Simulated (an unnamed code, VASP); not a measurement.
## AlO2: VASP beside the unnamed code

Contents of INCAR:

```
ALGO = Normal ; EDIFF = 1E-6
ENCUT = 520 ; GGA = PE
ISIF = 2 ; ISMEAR = 0
ISPIN = 2 ; LASPH = T
LCHARG = F ; LORBIT = 11
LREAL = F ; LWAVE = F
MAGMOM = 0 0.67 0.41 ; NBANDS = 18
NELM = 150 ; PREC = Accurate
SIGMA = 0.1
```

File KPOINTS:

```
k-points
0
Gamma
  16 16 16
```

POSCAR

```
AlO2
1.0
    0.0000000000      2.4434465994      2.4434465994
    2.4434465994      0.0000000000      2.4434465994
    2.4434465994      2.4434465994      0.0000000000
Al O
1 2
Direct
    0.5000000000      0.5000000000      0.5000000000
    0.0000000000      0.0000000000      0.0000000000
    0.7500000000      0.7500000000      0.7500000000
```

Input for the unnamed code:

```yaml
crystal:
  lattice:
    - [0.0, 2.4434465994, 2.4434465994]
    - [2.4434465994, 0.0, 2.4434465994]
    - [2.4434465994, 2.4434465994, 0.0]
  atoms:
    - { symbol: Al, position: [0.5, 0.5, 0.5] }
    - { symbol: O, position: [0.0, 0.0, 0.0], spin: 0.67 }
    - { symbol: O, position: [0.75, 0.75, 0.75], spin: 0.41 }
basis:
  ecutwfc: 420
kpoints:
  mp_grid: { grid: [16, 16, 16] }
  band_path:
    path:
      - [[0.0, 0.0, 0.0], [-0.5, -0.5, 0.0], [-0.375, -0.375, 0.25]]
      - [[-0.375, 0.0, 0.375], [0.0, 0.0, 0.0], [0.0, 0.0, 0.5], [-0.5, -0.25, 0.25], [-0.5, -0.5, 0.0]]
    npoints: 14
hamiltonian:
  xc: pbe
scf:
  occupations: { method: gaussian, width: 0.1 }
  n_extra_bands: 7
output:
  forces: true
  stress: true
  eigenvalues: true
  populations: true
  dos: { projected: true, de: 0.02, nscf_kmesh: { grid: [20, 20, 20] } }
  bader: true
  write_density: true
  write_potential: true
  elf: true
  volumetric_format: npy
magnetization:
  spin_polarized: true
checkpoint:
  read: start.run
  write: ck
  compress: false
  write_wavefunctions: false
  write_every: 100000
```

Alike in both runs: task single point; functional PBE; k mesh 16 × 16 × 16; occupations gaussian, width 0.1 eV; collinear spin.

|  | VASP | unnamed code |
| --- | --- | --- |
| version | VASP 6.6.1 | unnamed code |
| potentials or method | VASP PAW PBE potentials, release 64 (Al, O) | scalar-relativistic, plane waves, PAW |
| plane-wave cutoff (eV) | 520 | 420 |
| valence electrons in the cell | 15 | 15 |

```tsv
	VASP	unnamed code	unnamed code less VASP
gap on the k mesh at the Fermi level (eV)	none	none	-
pressure (GPa)	-0.2	0.0	+0.20
net moment per atom (μB)	0.33	0.33	0.000
size of the moment on the site where the two differ most (μB)	0.56	0.61	+0.049
```

Site moments also hang on the region over which each program counts them. A gap of «none» marks a metal or a gap that the smearing closes. The unnamed code's warnings: stability check not made.

How long it took:

|  | VASP | unnamed code |
| --- | --- | --- |
| wall time | not given | 33 s |
| run on | 1 core | 1 thread |
| processor | AMD EPYC 9R45 (Zen 5) | Intel Xeon Platinum 8375C (Ice Lake) |
| launch command | `mpirun -np 1 vasp_std > vasp.out` | `dft run input.yaml --threads 1 --pin off --max-ram 2560MiB --backend cpu --events-out ev --progress --plain --runs-dir out` |

Each time is that of a single run on a shared host, so it is rough. A run may also have computed things that aren't shown. The unnamed code was a development build.
